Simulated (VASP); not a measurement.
Input of a VASP 6.6.1 run:

The input INCAR:

```
PREC = Accurate
ENCUT = 600
EDIFF = 1E-8
ISMEAR = 0
SIGMA = 0.01
LREAL = False
LASPH = True
NELM = 100
ALGO = Normal
ISIF = 3
LWAVE = False
LCHARG = False
GGA = CA
IBRION = 6
NFREE = 2
POTIM = 0.015
NSW = 1
```

The input KPOINTS:

```
regular mesh
0
Gamma
  12 12 12
```

Contents of POSCAR:

```
SiC
1.0
    0.0000000000      2.1154716510      2.1154716510
    2.1154716510      0.0000000000      2.1154716510
    2.1154716510      2.1154716510      0.0000000000
Si C
1 1
Direct
    0.0000000000      0.0000000000      0.0000000000
    0.7500000000      0.7500000000      0.7500000000
```

Potentials or basis: VASP PAW LDA potentials, release 64 (Si, C).

Command:

```bash
$ cat potpaw_LDA.64/Si/POTCAR potpaw_LDA.64/C/POTCAR > POTCAR
$ mpirun -np 1 vasp_std > vasp.out
```

Task: Predict the elastic constants C11, C12, C44.

Result: 469, 209, 280 GPa.

Task: Predict the Voigt bulk modulus.

Result: 296 GPa.

Task: Estimate the highest phonon frequency at Γ, LO-TO splitting left out.

Result: 862 cm⁻¹.

Elastic tensor in Voigt notation (GPa, in the Cartesian axes of the cell as first typed):
```
469 209 209   0   0   0
209 469 209   0   0   0
209 209 469   0   0   0
  0   0   0 280   0   0
  0   0   0   0 280   0
  0   0   0   0   0 280
```

On the elastic constants: the cell is under a pressure of 18.3 GPa, the mean of the first three numbers on OUTCAR's first "in kB" line. By the convention of its IBRION = 6 tables, VASP leaves the pressure out of the nine constants of the upper-left block (C11, C12, …, C33). The slopes of stress against strain, which give the moduli and decide stability, include it. So 18.3 GPa was added to those nine, and the others, such as C44, are unchanged. That makes C11 469 GPa in place of 451, and the Voigt bulk modulus 296 GPa in place of 278.

Caveat: the cell is under stress, which shifts elastic constants.

Cost: the LDA elastic-constant run behind this (2 atoms in its input) took 6.4 min of wall time on one MPI rank of AMD EPYC 9R45 (Zen 5). The host was shared, so the time is rough.
